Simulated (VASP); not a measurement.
A run of VASP 6.6.1 is set up as follows.

File INCAR:

```
SYSTEM = Ti12Si
  ALGO = Normal
  DIPOL = 0.5 0.5 0.307
  EDIFF = 1E-6
  ENCUT = 520
  GGA = PE
  IDIPOL = 3
  ISIF = 2
  ISMEAR = 0
  IVDW = 12
  LASPH = .True.
  LCHARG = .True.
  LDIPOL = .True.
  LELF = .True.
  LREAL = .False.
  LVACPOTAV = .True.
  LVHAR = .True.
  LWAVE = .False.
  NBANDS = 86
  NELM = 60
  PREC = Accurate
  SIGMA = 0.1
```

Contents of KPOINTS:

```
k-points
0
Gamma
  6 6 1
  0 0 0
```

POSCAR

```
Ti12Si
1.0
    5.7099611434      0.0000000000      0.0000000000
   -2.8549805717      4.9449714048      0.0000000000
    0.0000000000      0.0000000000     21.5932633302
Ti Si
12 1
Direct
    0.3333333333      0.1666666667      0.1852429593
    0.3333333333      0.6666666667      0.1852429593
    0.8333333333      0.1666666667      0.1852429593
    0.8333333333      0.6666666667      0.1852429593
    0.1666666667      0.3333333333      0.2894365806
    0.1666666667      0.8333333333      0.2894365806
    0.6666666667      0.3333333333      0.2894365806
    0.6666666667      0.8333333333      0.2894365806
    0.0000000000      0.0000000000      0.3933293083
    0.0000000000      0.5000000000      0.3933293083
    0.5000000000      0.0000000000      0.3933293083
    0.5000000000      0.5000000000      0.3933293083
    0.1666666667      0.3333333333      0.5229993798
```

Potentials or basis: VASP PAW PBE potentials, release 64 (Ti_sv, Si).

Launch:

```console
$ cat potpaw_PBE.64/Ti_sv/POTCAR potpaw_PBE.64/Si/POTCAR > POTCAR
$ mpirun -np 1 vasp_std > vasp.out
```

(1) What does it give for the dispersion energy per atom?

(2) Predict the largest force.

(3) What does it give for the band gap on the k mesh?

Answers

(1) -0.429 eV.

(2) 2.553 eV/Å.

(3) zero (bands 74 and 75 overlap by 0.63 eV).

The PBE+D3(BJ) single point behind this (13 atoms in its input) took 14 min of wall time on one MPI rank of Intel Xeon 6975P-C (Granite Rapids). The host was shared with other jobs, which can slow a run.
